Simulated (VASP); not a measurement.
**Li: single point with PBEsol**

Li:

```
Li
1.0
     2.84405    0.00000    0.00000
    -1.42202    2.46302    0.00000
     0.00000    0.00000    4.52061
Li
2
Direct
  0.33333 0.66667 0.25000
  0.66667 0.33333 0.75000
```

This isn't the form of Li at room conditions, which is bcc.

* Program: VASP 6.6.1
* Task: single point
* Functional: PBEsol
* Potentials or basis: VASP PAW PBE potentials, release 64 (Li_sv)
* Cutoff: 750 eV
* k mesh: 8 × 8 × 5
* Occupations: fermi-dirac, width 0.1 eV
* Spin: no spin polarisation

```
Pressure               : 4.8 GPa
Band gap on the k mesh : zero (bands 3 and 4 overlap by 3.60 eV)
```

Levels at points of the mesh, in eV from the Fermi level:
```
           k point  band 1  band 2  band 3  band 4  band 5  band 6  band 7  band 8
(0.00, 0.00, 0.00)  -45.49  -45.44   -3.83    0.08    4.09   14.42   14.42   16.09
(0.50, 0.00, 0.00)  -45.44  -45.43   -0.21    1.32    5.53    6.86    7.82    9.46
```

Wall time 12 s on 1 thread of Intel Xeon 8481C (shared host), peak memory 0.17 GiB.

Caveat: the cell stands under pressure; the PAW data sets were made with another functional, which shifts forces and pressure a little.
